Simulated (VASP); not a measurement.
Set up this calculation in VASP 6.6.1, as the native input.

* Task: single point
* Functional: PBE
* Potentials or basis: VASP PAW PBE potentials, release 64 (Sr_sv, Al, O)
* Cutoff: 520 eV
* k mesh: 6 × 6 × 4
* Occupations: gaussian, width 0.1 eV
* Spin: no spin polarisation
* Dipole correction: no
* Further INCAR settings: ALGO = Normal; EDIFF = 1e-07; NBANDS = 22

The structure of SrAl2O2 lies in POSCAR:

```
SrAl2O2
1.0
    3.9379397600      0.0000000000      0.0000000000
   -1.9689698800      3.4103558700      0.0000000000
    0.0000000000      0.0000000000      6.5568688900
Sr Al O
1 2 2
Direct
    0.0000000000      0.0000000000      0.0000000000
    0.3333333300      0.6666666700      0.6194559900
    0.6666666700      0.3333333300      0.3805440100
    0.3333333300      0.6666666700      0.2381086100
    0.6666666700      0.3333333300      0.7618913900
```

The cell was generated, and may not be a known phase.

These files were run (other wordings do the same):

INCAR

```
ALGO = Normal
EDIFF = 1E-7
ENCUT = 520
GGA = PE
ISIF = 2
ISMEAR = 0
LASPH = T
LCHARG = F
LREAL = F
LWAVE = F
NBANDS = 22
NELM = 100
PREC = Accurate
SIGMA = 0.1
```

KPOINTS

```
k-points
0
Gamma
  6 6 4
```

Potentials or basis: VASP PAW PBE potentials, release 64 (Sr_sv, Al, O).

Run with:

```console
$ cat potpaw_PBE.64/Sr_sv/POTCAR potpaw_PBE.64/Al/POTCAR potpaw_PBE.64/O/POTCAR > POTCAR
$ mpirun -np 1 vasp_std > vasp.out
```

Results of the run:

```json
{
 "Pressure": "-3.8 GPa",
 "Largest force": "0.805 eV/Å",
 "Band gap on the k mesh": "zero (bands 14 and 15 overlap by 0.11 eV)"
}
```

Caveat: the stress differs along the axes, from -7 to 3 GPa.

It took 120 s on 1 thread of Intel Xeon 8259CL (shared host), peak memory 0.22 GiB.
